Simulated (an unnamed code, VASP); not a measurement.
**MnRh in VASP and in the unnamed code**

```xyz
2
Lattice="2.9534 0.0000 0.0000 0.0000 2.9534 0.0000 0.0000 0.0000 2.9534" Properties=species:S:1:pos:R:3 pbc="T T T"
Mn    0.0000    0.0000    0.0000
Rh    1.4767    1.4767    1.4767
```

Alike in both runs: functional LDA; k mesh 16 × 16 × 16; occupations fermi-dirac, width 0.05 eV; collinear spin.

The unnamed code relaxed the structure, and its values are those at the end. VASP's run is a single point on that final structure, the one shown.

```csv
,VASP,unnamed code
version,VASP 6.6.1,unnamed code
potentials or method,"VASP PAW LDA potentials, release 64 (Mn_pv, Rh_pv), cutoff 520 eV","all-electron LAPW, scalar-relativistic"
```

|  | VASP | unnamed code | unnamed code less VASP |
| --- | --- | --- | --- |
| pressure (GPa) | -0.2 | 0.0 | +0.21 |
| net moment per atom (μB) | 1.96 | 1.98 | +0.015 |
| size of the moment on the site where the two differ most (μB) | 3.19 | 3.24 | +0.050 |

LDA's correlation is that of Perdew and Zunger in VASP and of Perdew and Wang (1992) in the unnamed code. Site moments also hang on the region over which each program counts them. The unnamed code ran all-electron here, and VASP with PAW potentials.

Run times:

|  | VASP | unnamed code |
| --- | --- | --- |
| wall time | not given | 6.2 min |
| run on | 1 core | 1 thread |
| processor | Intel Xeon 6975P-C (Granite Rapids) | Arm Neoverse V1 |
| launch command | `mpirun -np 1 vasp_std > vasp.out` | `dft run input.yaml --threads 1 --pin off --max-ram 3072MiB --backend cpu --events-out ev --progress --plain --runs-dir out` |

Each time is that of a single run on a shared host, so it is rough. The unnamed code's time covers its whole relaxation, of 5 steps. The unnamed code was a development build.
